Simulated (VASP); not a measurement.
# Cr (P6/mmm) in VASP: notebook

Runs on Cr. Level: PBE. Tasks: single point, relaxation of cell and atoms.

Program: VASP 6.6.1. These are calculated values, not measurements. Logs are shortened: lines on timing, memory, paths and dates and some standing lists are left out, and cuts for length are marked.

**1. The cell of the first run**

The structure is hexagonal, space group P6/mmm (No. 191). Conventional cell: a = 2.497 Å, b = 2.497 Å, c = 2.288 Å, α = 90.00°, β = 90.00°, γ = 120.00°. Within 3.0 Å of Cr (site symmetry 6/mmm) lie 8 Cr at 2.29 to 2.50 Å.

This isn't the form of Cr at room conditions, which is bcc.

**2. Single point, PBE**

Input file INCAR:

```
PREC = Accurate
ENCUT = 520
EDIFF = 1E-7
ISMEAR = 0
SIGMA = 0.1
LREAL = False
LASPH = True
NELM = 60
ALGO = Normal
ISIF = 2
LWAVE = False
LCHARG = False
GGA = PE
NBANDS = 12
```

Input file KPOINTS:

```
Automatic mesh
0
Gamma
  9 9 8
```

Input file POSCAR:

```
Cr
1.0
    2.4973049706      0.0000000000      0.0000000000
   -1.2486524853      2.1627295455      0.0000000000
    0.0000000000      0.0000000000      2.2877652940
Cr
1
Direct
    0.0000000000      0.0000000000      0.0000000000
```

Potentials or basis: VASP PAW PBE potentials, release 64 (Cr_pv).

Launch:

```sh
cat potpaw_PBE.64/Cr_pv/POTCAR > POTCAR
mpirun -np 1 vasp_std > vasp.out
```

OUTCAR:

```text
PREC = Accurate
   ENCUT = 520
   EDIFF = 1E-7
   ISMEAR = 0
   LREAL = False
   LASPH = True
   NELM = 60
   ISIF = 2
   GGA = PE

 ion  position               nearest neighbor table
   1  0.000  0.000  0.000-

  LATTYP: Found a hexagonal cell.
 ALAT       =     2.4973049706
 C/A-ratio  =     0.9160936774

  Lattice vectors:

 A1 = (   2.4973049706,   0.0000000000,   0.0000000000)
 A2 = (  -1.2486524853,   2.1627295455,   0.0000000000)
 A3 = (   0.0000000000,   0.0000000000,   2.2877652940)

Analysis of symmetry for initial positions (statically):
=====================================================================
 Subroutine PRICEL returns:
 Original cell was already a primitive cell.

 Routine SETGRP: Setting up the symmetry group for a
 hexagonal supercell.

 Subroutine GETGRP returns: Found 24 space group operations
 (whereof 24 operations were pure point group operations)
 out of a pool of 24 trial point group operations.

The static configuration has the point symmetry D_6h.

Analysis of symmetry for dynamics (positions and initial velocities):
=====================================================================
 Subroutine PRICEL returns:
 Original cell was already a primitive cell.

 Routine SETGRP: Setting up the symmetry group for a
 hexagonal supercell.

 Subroutine GETGRP returns: Found 24 space group operations
 (whereof 24 operations were pure point group operations)
 out of a pool of 24 trial point group operations.

The dynamic configuration has the point symmetry D_6h.

 Subroutine INISYM returns: Found 24 space group operations
 (whereof 24 operations are pure point group operations),
 and found     1 'primitive' translations

----------------------------------------------------------------------------------------

                                     Primitive cell

  volume of cell :      12.3562

  direct lattice vectors                    reciprocal lattice vectors
     2.497304971  0.000000000  0.000000000     0.400431670  0.231189332  0.000000000
    -1.248652485  2.162729545  0.000000000     0.000000000  0.462378665  0.000000000
     0.000000000  0.000000000  2.287765294     0.000000000  0.000000000  0.437107776

  length of vectors
     2.497304971  2.497304971  2.287765294     0.462378665  0.462378665  0.437107776

  position of ions in fractional coordinates (direct lattice)
     0.000000000  0.000000000  0.000000000

  ion indices of the primitive-cell ions
   primitive index   ion index
                 1           1

----------------------------------------------------------------------------------------

 KPOINTS: Automatic mesh

Automatic generation of k-mesh.
 Grid dimensions read from file:
 generate k-points for:    9    9    8

 Generating k-lattice:

  Cartesian coordinates                     Fractional coordinates (reciprocal lattice)
     0.044492408  0.025687704  0.000000000     0.111111111 -0.000000000  0.000000000
     0.000000000  0.051375407  0.000000000     0.000000000  0.111111111  0.000000000
     0.000000000  0.000000000  0.054638472     0.000000000  0.000000000  0.125000000

  Length of vectors
     0.051375407  0.051375407  0.054638472

  Shift w.r.t. Gamma in fractional coordinates (k-lattice)
     0.000000000  0.000000000  0.000000000

 Subroutine IBZKPT returns following result:
 ===========================================

 Found     60 irreducible k-points:

 Following reciprocal coordinates:
            Coordinates               Weight
  0.000000  0.000000  0.000000      1.000000
  0.111111 -0.000000  0.000000      6.000000
  0.222222  0.000000  0.000000      6.000000
  0.333333  0.000000  0.000000      6.000000
  0.444444  0.000000  0.000000      6.000000
  0.111111  0.111111  0.000000      6.000000
[... 16 lines left out ...]
  0.333333  0.222222  0.125000     24.000000
  0.333333  0.333333  0.125000      4.000000
 [... further k-points ...]
   k-points           NKPTS =     60   k-points in BZ     NKDIM =     60   number of bands    NBANDS=     12
   number of dos      NEDOS =    301   number of ions     NIONS =      1
   total plane-waves  NPLWV =   7200
   dimension x,y,z NGX =    20 NGY =   20 NGZ =   18
   dimension x,y,z NGXF=    40 NGYF=   40 NGZF=   36
   ions per type =               1
   NGX,Y,Z   is equivalent  to a cutoff of  13.31, 13.31, 13.08 a.u.
   NGXF,Y,Z  is equivalent  to a cutoff of  26.63, 26.63, 26.16 a.u.
 SYSTEM =  unknown system
   PREC   = accura    normal or accurate (medium, high low for compatibility)
   ISTART =      0    job   : 0-new  1-cont  2-samecut
   ICHARG =      2    charge: 1-file 2-atom 10-const
   ISPIN  =      1    spin polarized calculation?
   LNONCOLLINEAR =      F non collinear calculations
   LSORBIT =      F    spin-orbit coupling
   LASPH  =      T    aspherical Exc in radial PAW
   ENCUT  =  520.0 eV  38.22 Ry    6.18 a.u.   4.64  4.64  4.25*2*pi/ulx,y,z
   NELM   =     60;   NELMIN=  2; NELMDL= -5     # of ELM steps
   EDIFF  = 0.1E-06   stopping-criterion for ELM
   LREAL  =      F    real-space projection
   EDIFFG = 0.1E-05   stopping-criterion for IOM
   NSW    =      0    number of steps for IOM
   IBRION =     -1    ionic relax: 0-MD 1-quasi-New 2-CG
   NFREE  =      0    steps in history (QN), initial steepest desc. (CG)
   ISIF   =      2    stress and relaxation
   ISYM   =      2    0-nonsym 1-usesym 2-fastsym
   POTIM  = 0.5000    time-step for ionic-motion
   TEBEG  =    0.0;   TEEND  =   0.0 temperature during run
   PSTRESS=    0.0 pullay stress
   NELECT =      12.0000    total number of electrons
   NUPDOWN=      -1.0000    fix difference up-down
   EMIN   =  10.00;   EMAX   =-10.00  energy-range for DOS
   EFERMI =   0.00;   METHOD = LEGACY
   ISMEAR =     0;   SIGMA  =   0.10  broadening in eV -4-tet -1-fermi 0-gaus
   EFERMI_NEDOS =   21; number of points for ismear=-14 and -15
   IALGO  =     38    algorithm
   IMIX   =      4    mixing-type and parameters
     AMIX     =   0.40;   BMIX     =  1.00
     AMIX_MAG =   1.60;   BMIX_MAG =  1.00
  volume/ion in A,a.u.               =      12.36        83.38
  Fermi-wavevector in a.u.,A,eV,Ry     =   1.621213  3.063649 35.760636  2.628333
  Thomas-Fermi vector in A             =   2.715026
   LORBIT       =      0    0 simple, 1 ext, 2 COOP (PROOUT), +10 PAW based schemes
   GGA     = PE    functional components
   LHFCALC =     F    Hartree Fock is set to
   AEXX    =    0.0000 exact exchange contribution
   IVDW    =     0    specifies the selected vdW correction
   LEPSILON=     F    determine dielectric tensor
   LRPA    =     F    only Hartree local field effects (RPA)
 non-spin polarized calculation
 Gauss-broadening in eV      SIGMA  =   0.10
  energy-cutoff  :      520.00
  volume of cell :       12.36
 maximum number of plane-waves:       341
 NGX is ok and might be reduce to    20
   NGX =  9   NGY =  9   NGZ =  9

 number of electron      11.9999994 magnetization

 Free energy of the ion-electron system (eV)
  ---------------------------------------------------
  ext. energy  EPLUGINS =         0.00000000
  ---------------------------------------------------
  free energy    TOTEN  =        -8.73406236 eV

  energy without entropy =       -8.72347857  energy(sigma->0) =       -8.72877047

 E-fermi :  10.0470     XC(G=0): -13.2024

 val. band max:       10.0444623366   @ k =   0.0000   0.0000   0.3750
 cond. band min:      10.0564054088   @ k =   0.4444   0.0000   0.0000
 fundamental gap:      0.0119430722
 Fermi energy:        10.0469551170

 k-point     1 :       0.0000    0.0000    0.0000
  band No.  band energies     occupation
      1     -32.4629      2.00000
      2     -32.4629      2.00000
      3     -32.3767      2.00000
      4       2.5600      2.00000
      5       6.8558      2.00000
      6       9.5264      2.00000
      7       9.5264      2.00000
      8      12.6429      0.00000
      9      12.6429      0.00000
     10      17.5786      0.00000
     11      29.2059      0.00000
     12      30.6493      0.00000

 k-point     2 :       0.1111   -0.0000    0.0000
  band No.  band energies     occupation
      1     -32.5639      2.00000
      2     -32.4855      2.00000
      3     -32.3666      2.00000
      4       3.0204      2.00000
      5       6.9982      2.00000
      6       9.2241      2.00000
      7       9.8346      1.99733
      8      12.4205      0.00000
      9      12.6030      0.00000
     10      17.5784      0.00000
     11      28.6840      0.00000
     12      31.3352      0.00000

 k-point     3 :       0.2222    0.0000    0.0000
  band No.  band energies     occupation
      1     -32.8155      2.00000
      2     -32.5424      2.00000
      3     -32.3409      2.00000
      4       4.2465      2.00000
      5       7.3095      2.00000
      6       8.6837      2.00000
      7      10.6750      0.00000
      8      11.8971      0.00000
      9      12.5029      0.00000
     10      17.5779      0.00000
     11      25.6189      0.00000
     12      30.3947      0.00000
[... 286 lines left out ...]
 k-point    23 :       0.3333    0.2222    0.1250
  band No.  band energies     occupation
      1     -33.1441      2.00000
      2     -32.8368      2.00000
      3     -32.4576      2.00000
      4       7.3789      2.00000
      5       8.1485      2.00000
      6       8.5291      2.00000
      7      10.9581      0.00000
      8      11.3445      0.00000
      9      15.4112      0.00000
     10      17.5701      0.00000
     11      19.2455      0.00000
     12      21.7633      0.00000

 k-point    24 :       0.3333    0.3333    0.1250
  band No.  band energies     occupation
      1     -33.0208      2.00000
      2     -33.0208      2.00000
      3     -32.4518      2.00000
      4       8.0200      2.00000
      5       8.0200      2.00000
      6       8.4636      2.00000
      7      10.9901      0.00000
      8      10.9901      0.00000
      9      17.5653      0.00000
     10      17.8962      0.00000
     11      17.8962      0.00000
     12      19.5860      0.00000

 [... further k-points ...]

------------------------ aborting loop because EDIFF is reached ----------------------------------------

  FORCE on cell =-STRESS in cart. coord.  units (eV):
  Direction    XX          YY          ZZ          XY          YZ          ZX
  --------------------------------------------------------------------------------------
  -------------------------------------------------------------------------------------
  Total       -0.0208952     -0.0208952     -0.0225426      0.0000000     -0.0000000      0.0000000
  in kB       -2.7093906     -2.7093906     -2.9230028      0.0000000     -0.0000000      0.0000000
  external PRESSURE =      -2.7805946 kB  Pullay stress =       0.0000000 kB

 VOLUME and BASIS-vectors are now :
 -----------------------------------------------------------------------------
  energy-cutoff  :      520.00
  volume of cell :       12.36
      direct lattice vectors                 reciprocal lattice vectors
     2.497304971  0.000000000  0.000000000     0.400431670  0.231189332  0.000000000
    -1.248652485  2.162729545  0.000000000     0.000000000  0.462378665  0.000000000
     0.000000000  0.000000000  2.287765294     0.000000000  0.000000000  0.437107776

 POSITION                                       TOTAL-FORCE (eV/Angst)
 -----------------------------------------------------------------------------------
      0.00000      0.00000      0.00000         0.000000      0.000000      0.000000
 -----------------------------------------------------------------------------------
    total drift:                                0.000000      0.000000     -0.000000

  FREE ENERGIE OF THE ION-ELECTRON SYSTEM (eV)
  ---------------------------------------------------
  free  energy   TOTEN  =        -8.7340623612 eV

  energy  without entropy=       -8.7234785691  energy(sigma->0) =       -8.72877047
```

Run time: 5.9 s. Hardware: 1 thread of Intel Xeon Platinum 8488C (Sapphire Rapids), shared host; peak memory 0.12 GiB.

What came out:

```yaml
Free_energy: -8.7341 eV
Pressure: -0.3 GPa
Band_gap_on_the_k_mesh: zero (bands 6 and 7 overlap by 0.72 eV)
```

Caveat: an empty level that is flat over the whole mesh can mark a ghost state of the potentials, or a narrow d or f band; the run has no spin polarisation.

**3. Relaxation of cell and atoms, PBE**

This run uses another cell than the first one, of 13.30 Å³/atom.

Input file INCAR:

```
PREC     = Accurate       # precision mode
ENCUT    = 600            # plane-wave cutoff, eV
EDIFF    = 1E-6           # SCF threshold, eV
ISMEAR   = 0              # smearing method
SIGMA    = 0.1            # smearing width, eV
LREAL    = F              # projectors in reciprocal space
LASPH    = T              # aspherical terms in the spheres
NELM     = 100            # most SCF steps
ALGO     = Normal         # electronic algorithm
ISIF     = 3              # what is computed and relaxed
LWAVE    = F              # write WAVECAR
LCHARG   = F              # write CHGCAR
GGA      = PE             # functional
IBRION   = 2              # ionic algorithm
NSW      = 90             # ionic steps
EDIFFG   = -0.04          # ionic threshold
```

Input file KPOINTS:

```
regular mesh
0
Gamma
  9 9 8
```

Input file POSCAR:

```
Cr
1.0
    2.5424558388      0.0000000000      0.0000000000
   -1.2712279194      2.2018313444      0.0000000000
    0.0000000000      0.0000000000      2.3756071744
Cr
1
Direct
    0.0000000000      0.0000000000      0.0000000000
```

Potentials or basis: VASP PAW PBE potentials, release 64 (Cr_pv).

Launch:

```sh
cat potpaw_PBE.64/Cr_pv/POTCAR > POTCAR
mpirun -np 1 vasp_std > vasp.out
```

It took 25 s on 1 thread of Intel Xeon Platinum 8488C (Sapphire Rapids), shared host; peak memory 0.13 GiB.

The run converged. Its results:

| Quantity | Value |
| --- | --- |
| Free energy | -8.7347 eV |
| Relaxed volume | 12.33 Å³/atom |
| Relaxed cell | a = 2.495 Å, b = 2.495 Å, c = 2.288 Å, α = 90.00°, β = 90.00°, γ = 120.00° |
| Space group after relaxing (to 0.1 Å) | P6/mmm (No. 191) |
| Energy gained by relaxing | 44.2 meV/atom |
| Ionic steps | 5 |
| Pressure after relaxing | 0.0 GPa |
| Band gap on the k mesh | zero (bands 6 and 7 overlap by 0.72 eV) |

Stress tensor (GPa, compression positive):
```
 0.03  0.00  0.00
 0.00  0.03  0.00
 0.00  0.00 -0.10
```

The path:
```csv
step,energy change (eV),largest force (eV/Å),pressure (GPa),volume (Å³)
1,0.0000,0.0000,-13.14,13.30
2,0.0197,0.0000,21.54,11.31
3,-0.0433,0.0000,-0.07,12.34
4,-0.0433,0.0000,0.25,12.33
5,-0.0442,0.0000,-0.02,12.33
```

Final structure:
```yaml
crystal:
  lattice:
    - [2.49470, 0.00000, 0.00000]
    - [-1.24735, 2.16048, 0.00000]
    - [0.00000, 0.00000, 2.28794]
  atoms:
    - { symbol: Cr, position: [0.00000, 0.00000, 0.00000] }
```

Levels at points of the mesh, in eV from the Fermi level:
| k point | band 2 | band 3 | band 4 | band 5 | band 6 | band 7 | band 8 | band 9 | band 10 |
| --- | --- | --- | --- | --- | --- | --- | --- | --- | --- |
| (0.00, 0.00, 0.00) | -42.51 | -42.43 | -7.50 | -3.20 | -0.52 | -0.52 | 2.60 | 2.60 | 7.53 |
| (0.00, 0.00, 0.50) | -42.39 | -42.39 | -3.06 | -0.54 | 0.09 | 0.09 | 0.50 | 0.50 | 7.53 |

Caveat: the run has no spin polarisation.

**4. Single point, PBE**

This run uses another cell than the first one, of 12.28 Å³/atom.

Input file INCAR:

```
PREC = Accurate
ENCUT = 520
EDIFF = 1E-7
ISMEAR = 0
SIGMA = 0.1
LREAL = F
LASPH = T
NELM = 80
ALGO = Fast
ISIF = 2
LWAVE = F
LCHARG = F
GGA = PE
NBANDS = 12
```

Input file KPOINTS:

```
Automatic mesh
0
Gamma
  27 27 24
```

Input file POSCAR:

```
Cr
1.0
    2.5171291376      0.0000000000      0.0000000000
   -1.2585645688      2.1798977778      0.0000000000
    0.0000000000      0.0000000000      2.2381721573
Cr
1
Direct
    0.0000000000      0.0000000000      0.0000000000
```

Launch:

```sh
cat potpaw_PBE.64/Cr_pv/POTCAR > POTCAR
mpirun -np 1 vasp_std > vasp.out
```

Wall time 1.8 min (1 thread of Intel Xeon Platinum 8488C (Sapphire Rapids), shared host); peak memory 0.24 GiB.

The run converged. Its results:

- Free energy: -8.7724 eV
- Pressure: -0.2 GPa
- Band gap on the k mesh: zero (bands 6 and 7 overlap by 1.08 eV)

Stress tensor (GPa, compression positive):
```
-0.32  0.00  0.00
 0.00 -0.32  0.00
 0.00  0.00 -0.03
```

Levels at points of the mesh, in eV from the Fermi level:
| k point | band 4 | band 5 | band 6 | band 7 | band 8 | band 9 |
| --- | --- | --- | --- | --- | --- | --- |
| (0.00, 0.00, 0.00) | -7.51 | -3.27 | -0.58 | -0.58 | 2.70 | 2.70 |
| (0.00, 0.00, 0.50) | -2.86 | -0.23 | 0.13 | 0.13 | 0.27 | 0.27 |

Caveat: the run has no spin polarisation.

[end of part 1 of 2]

The gap in the log of VASP goes by the Fermi energy; the results here count the filled bands.